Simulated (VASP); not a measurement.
Wanted: the native input for a VASP 6.6.1 run.

| Item | Value |
| --- | --- |
| Task | single point |
| Functional | PBE |
| Potentials or basis | VASP PAW PBE potentials, release 64 (Ga_d, Ge_d, O) |
| Cutoff | 600 eV |
| k mesh | 6 × 6 × 2 |
| Occupations | gaussian, width 0.1 eV |
| Spin | no spin polarisation |
| Dipole correction | no |
| Further INCAR settings | ALGO = Normal; EDIFF = 1e-06; NBANDS = 84 |

The structure of Ga2GeO5 lies in POSCAR:

```
Ga2GeO5
1.0
    1.8518809864     -4.9591944964      0.0000000000
    1.8518809864      4.9591944964      0.0000000000
    0.0000000000      0.0000000000      9.7371597786
Ga Ge O
4 2 10
Direct
    0.1332888472      0.8667111528      0.4327415761
    0.1332888472      0.8667111528      0.0672584239
    0.8667111528      0.1332888472      0.9327415761
    0.8667111528      0.1332888472      0.5672584239
    0.8157176832      0.1842823168      0.2500000000
    0.1842823168      0.8157176832      0.7500000000
    0.9454917256      0.0545082744      0.3847889836
    0.9454917256      0.0545082744      0.1152110164
    0.6898673610      0.3101326390      0.4109213640
    0.6898673610      0.3101326390      0.0890786360
    0.0545082744      0.9454917256      0.8847889836
    0.0545082744      0.9454917256      0.6152110164
    0.3101326390      0.6898673610      0.5890786360
    0.3101326390      0.6898673610      0.9109213640
    0.7440612429      0.2559387571      0.7500000000
    0.2559387571      0.7440612429      0.2500000000
```

The input as run:

INCAR

```
ALGO     = Normal         # electronic algorithm
EDIFF    = 1E-6           # SCF threshold, eV
ENCUT    = 600            # plane-wave cutoff, eV
GGA      = PE             # functional
GGA_COMPAT= False        
ISIF     = 2              # what is computed and relaxed
ISMEAR   = 0              # smearing method
LASPH    = True           # aspherical terms in the spheres
LCHARG   = False          # write CHGCAR
LREAL    = False          # projectors in reciprocal space
LWAVE    = False          # write WAVECAR
NBANDS   = 84             # bands
NELM     = 120            # most SCF steps
PREC     = Accurate       # precision mode
SIGMA    = 0.1            # smearing width, eV
```

KPOINTS

```
k-points
0
Gamma
  6 6 2
```

Potentials or basis: VASP PAW PBE potentials, release 64 (Ga_d, Ge_d, O).

Command:

```bash
$ cat potpaw_PBE.64/Ga_d/POTCAR potpaw_PBE.64/Ge_d/POTCAR potpaw_PBE.64/O/POTCAR > POTCAR
$ mpirun -np 1 vasp_std > vasp.out
```

Results of the run:

```yaml
Pressure: 0.0 GPa
Largest_force: 0.060 eV/Å
Band_gap_on_the_k_mesh: 2.36 eV (least direct gap 2.49 eV)
```

Wall time 16 min on 1 thread of Intel Xeon 8259CL, with other jobs on the host, peak memory 0.57 GiB.
